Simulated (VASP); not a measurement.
Input of a VASP 6.6.1 run:

The input INCAR:

```
PREC     = Accurate       # precision mode
ENCUT    = 500            # plane-wave cutoff, eV
EDIFF    = 1E-6           # SCF threshold, eV
ISMEAR   = 0              # smearing method
SIGMA    = 0.1            # smearing width, eV
LREAL    = False          # projectors in reciprocal space
LASPH    = True           # aspherical terms in the spheres
NELM     = 120            # most SCF steps
ALGO     = Normal         # electronic algorithm
ISIF     = 2              # what is computed and relaxed
LWAVE    = False          # write WAVECAR
LCHARG   = False          # write CHGCAR
GGA      = PE             # functional
NBANDS   = 62             # bands
GGA_COMPAT= False
```

Contents of KPOINTS:

```
Automatic mesh
0
Gamma
  12 12 2
```

File POSCAR:

```
Nb3MoS8
1.0
    3.3083288944      0.0000000000      0.0000000000
   -1.6541644472      2.8650968666      0.0000000000
    0.0000000000      0.0000000000     27.5396344996
Nb Mo S
3 1 8
Direct
    0.6666666667      0.3333333333      0.0000000000
    0.3333333333      0.6666666667      0.2501750795
    0.3333333333      0.6666666667      0.7498249205
    0.6666666667      0.3333333333      0.5000000000
    0.6666666667      0.3333333333      0.1930229195
    0.6666666667      0.3333333333      0.6926042524
    0.3333333333      0.6666666667      0.0571879521
    0.3333333333      0.6666666667      0.5553004095
    0.6666666667      0.3333333333      0.3073957476
    0.6666666667      0.3333333333      0.8069770805
    0.3333333333      0.6666666667      0.9428120479
    0.3333333333      0.6666666667      0.4446995905
```

Potentials or basis: VASP PAW PBE potentials, release 64 (Nb_sv, Mo_sv, S).

Run with:

```console
$ cat potpaw_PBE.64/Nb_sv/POTCAR potpaw_PBE.64/Mo_sv/POTCAR potpaw_PBE.64/S/POTCAR > POTCAR
$ mpirun -np 1 vasp_std > vasp.out
```

Q: Estimate the band gap on the k mesh.

A: Zero (an odd number of electrons rules out a gap without spin polarisation).

Q: Estimate the pressure.

A: -0.3 GPa.

Q: Predict the largest force.

A: 0.033 eV/Å.

Forces on the atoms (eV/Å):
```
Nb   0.000  0.000  0.000
Nb   0.000  0.000  0.000
Nb   0.000  0.000  0.000
Mo   0.000  0.000  0.000
S    0.000  0.000  0.032
S    0.000  0.000  0.033
S    0.000  0.000 -0.033
S    0.000  0.000 -0.007
S    0.000  0.000 -0.033
S    0.000  0.000 -0.032
S    0.000  0.000  0.033
S    0.000  0.000  0.007
```

Caveat: this functional lacks dispersion, which binds layers or chains, so the pressure and a relaxed spacing across them are unreliable; an odd number of electrons without spin polarisation forces a metal; a magnetic or distorted state may lie lower.

Cost: the PBE single point behind this (12 atoms in its input) took 21 min (wall time) on one MPI rank of virtual AMD Turin. The host was shared, so the time is rough.
